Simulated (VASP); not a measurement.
# Ti (P6_3/mmc) in VASP: notebook, part 2 of 2

VASP 6.6.1. The steps go on from the part before.

## Step 4: Relaxation of cell and atoms, PBE

Input file INCAR:

```
SYSTEM = Ti
  ALGO = All
  EDIFF = 1E-7
  EDIFFG = -0.04
  ENCUT = 550
  GGA = PE
  GGA_COMPAT = .FALSE.
  IBRION = 2
  ISEARCH = 1
  ISIF = 3
  ISMEAR = 0
  KPAR = 4
  LASPH = .TRUE.
  LCHARG = .FALSE.
  LREAL = .FALSE.
  LWAVE = .FALSE.
  NELM = 300
  NELMIN = 4
  NSW = 90
  PREC = Accurate
  SIGMA = 0.1
```

Input file KPOINTS:

```
k-points
0
G
  6 6 4
  0 0 0
```

Input file POSCAR:

```
Ti
1.0
    4.6115685341      0.0000000000      0.0000000000
   -2.3057842670      3.9937355018      0.0000000000
    0.0000000000      0.0000000000      4.2466938592
Ti
4
Direct
    0.0000000000      0.0000000000      0.2500000000
    0.0000000000      0.0000000000      0.7500000000
    0.3333333333      0.6666666667      0.7500000000
    0.6666666667      0.3333333333      0.2500000000
```

Potentials or basis: VASP PAW PBE potentials, release 64 (Ti_sv).

Started as:

```bash
$ cat potpaw_PBE.64/Ti_sv/POTCAR > POTCAR
$ mpirun -np 4 vasp_std > vasp.out
```

OUTCAR:

```text
SYSTEM = Ti
   EDIFF = 1E-7
   EDIFFG = -0.04
   ENCUT = 550
   GGA = PE
   IBRION = 2
   ISIF = 3
   ISMEAR = 0
   LASPH = .TRUE.
   LREAL = .FALSE.
   NELM = 300
   NELMIN = 4
   NSW = 90
   PREC = Accurate

 ion  position               nearest neighbor table
   1  0.000  0.000  0.250-   2 2.12   2 2.12   4 2.66   4 2.66   4 2.66
   2  0.000  0.000  0.750-   1 2.12   1 2.12   3 2.66   3 2.66   3 2.66
   3  0.333  0.667  0.750-   2 2.66   2 2.66   2 2.66
   4  0.667  0.333  0.250-   1 2.66   1 2.66   1 2.66

  LATTYP: Found a hexagonal cell.
 ALAT       =     4.6115685341
 C/A-ratio  =     0.9208784013

  Lattice vectors:

 A1 = (   4.6115685341,   0.0000000000,   0.0000000000)
 A2 = (  -2.3057842670,   3.9937355018,   0.0000000000)
 A3 = (   0.0000000000,   0.0000000000,   4.2466938592)

Analysis of symmetry for initial positions (statically):
=====================================================================
 Subroutine PRICEL returns:
 Original cell was already a primitive cell.

 Routine SETGRP: Setting up the symmetry group for a
 hexagonal supercell.

 Subroutine GETGRP returns: Found 24 space group operations
 (whereof 12 operations were pure point group operations)
 out of a pool of 24 trial point group operations.

The static configuration has the point symmetry D_3d.
 The point group associated with its full space group is D_6h.

Analysis of symmetry for dynamics (positions and initial velocities):
=====================================================================
 Subroutine PRICEL returns:
 Original cell was already a primitive cell.

 Routine SETGRP: Setting up the symmetry group for a
 hexagonal supercell.

 Subroutine GETGRP returns: Found 24 space group operations
 (whereof 12 operations were pure point group operations)
 out of a pool of 24 trial point group operations.

The dynamic configuration has the point symmetry D_3d.
 The point group associated with its full space group is D_6h.

 Subroutine INISYM returns: Found 24 space group operations
[... 106 lines left out ...]
   TEBEG  =    0.0;   TEEND  =   0.0 temperature during run
   PSTRESS=    0.0 pullay stress
   NELECT =      48.0000    total number of electrons
   NUPDOWN=      -1.0000    fix difference up-down
   EMIN   =  10.00;   EMAX   =-10.00  energy-range for DOS
   EFERMI =   0.00;   METHOD = LEGACY
   ISMEAR =     0;   SIGMA  =   0.10  broadening in eV -4-tet -1-fermi 0-gaus
   EFERMI_NEDOS =   21; number of points for ismear=-14 and -15
   IALGO  =     58    algorithm
   IMIX   =      4    mixing-type and parameters
     AMIX     =   0.40;   BMIX     =  1.00
     AMIX_MAG =   1.60;   BMIX_MAG =  1.00
  volume/ion in A,a.u.               =      19.55       131.95
  Fermi-wavevector in a.u.,A,eV,Ry     =   1.391219  2.629023 26.333957  1.935491
  Thomas-Fermi vector in A             =   2.515079
   LORBIT       =      0    0 simple, 1 ext, 2 COOP (PROOUT), +10 PAW based schemes
   GGA     = PE    functional components
   LHFCALC =     F    Hartree Fock is set to
   AEXX    =    0.0000 exact exchange contribution
   IVDW    =     0    specifies the selected vdW correction
   LEPSILON=     F    determine dielectric tensor
   LRPA    =     F    only Hartree local field effects (RPA)
 conjugate gradient relaxation of ions
 non-spin polarized calculation
 Gauss-broadening in eV      SIGMA  =   0.10
  energy-cutoff  :      550.00
  volume of cell :       78.21
 maximum number of plane-waves:      2304
 NGX is ok and might be reduce to    36

--------------------------------------- Ionic step        1  -------------------------------------------

 number of electron      47.9999979 magnetization

 Free energy of the ion-electron system (eV)
  ---------------------------------------------------
  ext. energy  EPLUGINS =         0.00000000
  ---------------------------------------------------
  free energy    TOTEN  =       -27.28911980 eV

  energy without entropy =      -27.24753144  energy(sigma->0) =      -27.26832562

------------------------ aborting loop because EDIFF is reached ----------------------------------------

  FORCE on cell =-STRESS in cart. coord.  units (eV):
  Direction    XX          YY          ZZ          XY          YZ          ZX
  --------------------------------------------------------------------------------------
  -------------------------------------------------------------------------------------
  Total       -0.1911201     -0.1911201      3.1282122     -0.0000000      0.0000000      0.0000000
  in kB       -3.9150574     -3.9150574     64.0807922     -0.0000000      0.0000000      0.0000000
  external PRESSURE =      18.7502258 kB  Pullay stress =       0.0000000 kB
[... 101 lines left out ...]
--------------------------------------- Ionic step        4  -------------------------------------------

 number of electron      48.0000010 magnetization

 Free energy of the ion-electron system (eV)
  ---------------------------------------------------
  ext. energy  EPLUGINS =         0.00000000
  ---------------------------------------------------
  free energy    TOTEN  =       -27.33398696 eV

  energy without entropy =      -27.29891982  energy(sigma->0) =      -27.31645339

 E-fermi :   6.5910     XC(G=0): -10.6877

 val. band max:        6.5646688288   @ k =   0.3333   0.3333   0.5000
 cond. band min:       6.6039279733   @ k =   0.1667   0.1667   0.2500
 fundamental gap:      0.0392591445
 Fermi energy:         6.5909623452

 k-point     1 :       0.0000    0.0000    0.0000
  band No.  band energies     occupation
      1     -50.5024      2.00000
      2     -50.4828      2.00000
      3     -49.5944      2.00000
      4     -48.8647      2.00000
      5     -27.2215      2.00000
      6     -26.8062      2.00000
[... 671 lines left out ...]
  FREE ENERGIE OF THE ION-ELECTRON SYSTEM (eV)
  ---------------------------------------------------
  free  energy   TOTEN  =       -27.3339869561 eV

  energy  without entropy=      -27.2989219865  energy(sigma->0) =      -27.31645447

 reached required accuracy - stopping structural energy minimisation
```

OSZICAR:

```text
N       E                     dE             d eps       ncg     rms           ort
DAV:   1     0.629720110709E+03    0.62972E+03   -0.26396E+04   588   0.223E+03
DAV:   2     0.499354009827E+02   -0.57978E+03   -0.57184E+03   588   0.627E+02
DAV:   3    -0.223849435432E+02   -0.72320E+02   -0.70433E+02   588   0.187E+02
[... 10 lines left out ...]
CGA:  14    -0.262516558605E+02   -0.25116E+00   -0.35481E+00   588   0.907E+01  -0.738E+00
[... 193 lines left out ...]
CGA:  24    -0.273339867884E+02   -0.15853E-06   -0.15796E-06   588   0.863E-06  -0.934E-07
CGA:  25    -0.273339869237E+02   -0.13531E-06   -0.12299E-06   588   0.420E-06  -0.134E-06
 trl  26    -0.273339869607E+02   -0.37004E-07   -0.41507E-07   588   0.355E-06   0.733E-07
CGA:  27    -0.273339869561E+02   -0.32383E-07   -0.41507E-07   588   0.529E-06  -0.284E-07
   4 F= -.27333987E+02 E0= -.27316454E+02  d E =-.113023E-02
```

Wall time 5 min (4 MPI ranks of AMD EPYC 7R13 (Zen 3), shared host); peak memory 0.22 GiB.

Results:

- Free energy: -27.3340 eV
- Relaxed volume: 19.90 Å³/atom
- Relaxed cell: a = 4.586 Å, b = 4.586 Å, c = 4.369 Å, α = 90.00°, β = 90.00°, γ = 120.00°
- Space group after relaxing (to 0.1 Å): P6_3/mmc (No. 194)
- Energy gained by relaxing: 11.2 meV/atom
- Ionic steps: 4
- Pressure after relaxing: 0.0 GPa
- Band gap on the k mesh: zero (bands 24 and 25 overlap by 0.74 eV)

The path:
```tsv
step	energy change (eV)	largest force (eV/Å)	pressure (GPa)	volume (Å³)
1	0.0000	0.0000	1.88	78.21
2	-0.0394	0.0000	-1.13	80.79
3	-0.0437	0.0000	-0.45	80.15
4	-0.0449	0.0000	0.01	79.58
```

Final structure:
```yaml
crystal:
  lattice:
    - [4.58648, 0.00000, 0.00000]
    - [-2.29324, 3.97201, 0.00000]
    - [0.00000, 0.00000, 4.36855]
  atoms:
    - { symbol: Ti, position: [0.00000, 0.00000, 0.25000] }
    - { symbol: Ti, position: [0.00000, 0.00000, 0.75000] }
    - { symbol: Ti, position: [0.33333, 0.66667, 0.75000] }
    - { symbol: Ti, position: [0.66667, 0.33333, 0.25000] }
```

Caveat: the k points lie up to 0.36 Å⁻¹ apart in the final cell, too coarse for converged energies and pressures of a metal.

## Step 5: The runs side by side

| cell | k mesh | cutoff (eV) | second try | gap on the mesh (eV) | pressure (GPa) | relaxed volume (Å³/atom) |
| --- | --- | --- | --- | --- | --- | --- |
| relaxed from a = 2.950, b = 2.950, c = 4.686 Å, angles 90.0, 90.0, 120.0°, 2 atoms, atomic positions A | 21 × 21 × 12 | 600 | - | none | -0.1 | 17.35 |
| relaxed from a = 2.921, b = 2.921, c = 9.437 Å, angles 90.0, 90.0, 120.0°, 4 atoms, atomic positions B | 18 × 18 × 6 | 600 | - | none | 0.0 | 17.43 |
| relaxed from a = 4.612, b = 4.612, c = 4.247 Å, angles 90.0, 90.0, 120.0°, 4 atoms, atomic positions C | 6 × 6 × 4 | 550 | not_converged | none | 0.0 | 19.90 |

Alike in all rows: task relaxation of cell and atoms; level PBE; potentials or basis VASP PAW PBE potentials, release 64 (Ti_sv); no spin polarisation; smearing gaussian 0.1 eV.

Caveats: some runs use coarse meshes.

Total energies depend on the potentials used, so only differences within one code and one set of settings carry meaning.

The gap in the log of VASP goes by the Fermi energy; the results here count the filled bands.